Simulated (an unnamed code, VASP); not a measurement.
## Sn2TeS3: VASP beside the unnamed code

```
Sn Te S
1.0
     4.32446    0.00000    0.00000
    -2.16223    3.74509    0.00000
     0.00000    0.00000    8.96810
Sn Te S
2 1 3
Direct
  0.33333 0.66667 0.67349
  0.66667 0.33333 0.32651
  0.00000 0.00000 0.00000
  0.00000 0.00000 0.50000
  0.33333 0.66667 0.16087
  0.66667 0.33333 0.83913
```

Change from the starting cell: species swapped into the Zr3HC2 type (P-3m1, No. 164).

Alike in both runs: functional PBE; k mesh 12 × 12 × 4; occupations gaussian, width 0.1 eV; no spin polarisation.

The unnamed code relaxed the structure, and its values are those at the end. VASP's run is a single point on that final structure, the one shown.

|  | VASP | unnamed code |
| --- | --- | --- |
| version | VASP 6.6.1 | unnamed code |
| potentials or method | VASP PAW PBE potentials, release 64 (Sn_d, Te, S) | scalar-relativistic, plane waves, PAW |
| plane-wave cutoff (eV) | 520 | 420 |
| valence electrons in the cell | 52 | 62 |

The unnamed code gave:

| Property | Result |
| --- | --- |
| gap on the k mesh at the Fermi level (eV) | none |
| pressure (GPa) | 0.0 |
| rms of the force components (eV/Å) | 0.001 |

**Question.** Which values does VASP return?

**Answer.** gap on the k mesh at the Fermi level (eV): none; pressure (GPa): -0.1; rms of the force components (eV/Å): 0.003.

A gap of «none» marks a metal or a gap that the smearing closes. VASP's potentials hold 52 valence electrons a cell and the unnamed code's 62, so a difference there can come from the potentials and not from the codes.

Spin-orbit coupling is off throughout.

How long it took:

|  | VASP | unnamed code |
| --- | --- | --- |
| wall time | not given | 9.0 min |
| run on | 1 core | 1 thread |
| processor | Intel Xeon 8259CL | Intel Xeon at 2.5 GHz (Skylake/Cascade Lake) |
| launch command | `mpirun -np 1 vasp_std > vasp.out` | `dft run input.yaml --threads 1 --pin off --max-ram 2560MiB --backend cpu --events-out ev --progress --plain --runs-dir out` |

Each time is that of a single run on a host shared with other jobs, which can slow it. The unnamed code's time covers its whole relaxation, of 8 steps. The unnamed code was a development build.
